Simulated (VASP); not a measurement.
Set up this calculation in VASP 6.6.1, as the native input.

```
Task                   : relaxation of cell and atoms
Functional             : PBE
Potentials or basis    : VASP PAW PBE potentials, release 64 (Al, B, P)
Cutoff                 : 600 eV
k mesh                 : 6 × 6 × 1
Occupations            : gaussian, width 0.1 eV
Spin                   : no spin polarisation
Dipole correction      : no
Further INCAR settings : ALGO = Normal; EDIFF = 1e-06; IBRION = 2; EDIFFG = -0.025; NSW = 80; ISIF = 3
```

The structure of Al2BP3 lies in POSCAR:

```
Al2BP3
1.0
    3.7039423167     -0.0108107938     -0.0533551805
   -1.8613335804      3.1370145258      0.0236679626
   -0.2701998372     -0.0175991071     18.0861414553
Al B P
4 2 6
Direct
    0.3767514402      0.7021493856      0.0138522086
    0.3294115645      0.6922739796      0.3441267610
    0.3150247349      0.6494240537      0.6596489992
    0.6824925066      0.3408861678      0.8327663089
    0.6220859320      0.3372358911      0.1691814669
    0.7020793443      0.3591011826      0.5033034301
    0.3122645242      0.6232986493      0.1406991834
    0.3567084180      0.6675217098      0.4645475559
    0.2982757030      0.6482297465      0.7817623004
    0.6499387884      0.3308503164      0.2832356196
    0.6868247071      0.3139487753      0.6012121926
    0.6681423368      0.3350801423      0.9556639934
```

One way to write it, as run:

INCAR

```
ALGO = Normal
EDIFF = 1E-6
EDIFFG = -0.025
ENCUT = 600
GGA = PE
IBRION = 2
ISIF = 3
ISMEAR = 0
LASPH = True
LCHARG = False
LREAL = False
LWAVE = False
NELM = 100
NSW = 80
PREC = Accurate
SIGMA = 0.1
```

KPOINTS

```
k-points
0
Gamma
  6 6 1
```

Potentials or basis: VASP PAW PBE potentials, release 64 (Al, B, P).

The run is started by

```console
$ cat potpaw_PBE.64/Al/POTCAR potpaw_PBE.64/B/POTCAR potpaw_PBE.64/P/POTCAR > POTCAR
$ mpirun -np 1 vasp_std > vasp.out
```

It gave:

```json
{"Relaxed volume": "17.80 Å³/atom", "Relaxed cell": "a = 3.654 Å, b = 3.654 Å, c = 18.480 Å, α = 89.98°, β = 90.06°, γ = 120.02°", "Space group after relaxing (to 0.1 Å)": "P3m1 (No. 156)", "Energy gained by relaxing": "140.3 meV/atom", "Ionic steps": "24", "Pressure after relaxing": "0.0 GPa", "Largest force after relaxing": "0.024 eV/Å", "Band gap on the k mesh": "0.93 eV"}
```

Run time: 30 min on 1 thread of Intel(R) Xeon(R) Platinum 8488C (Sapphire Rapids) (shared host), peak memory 0.46 GiB.
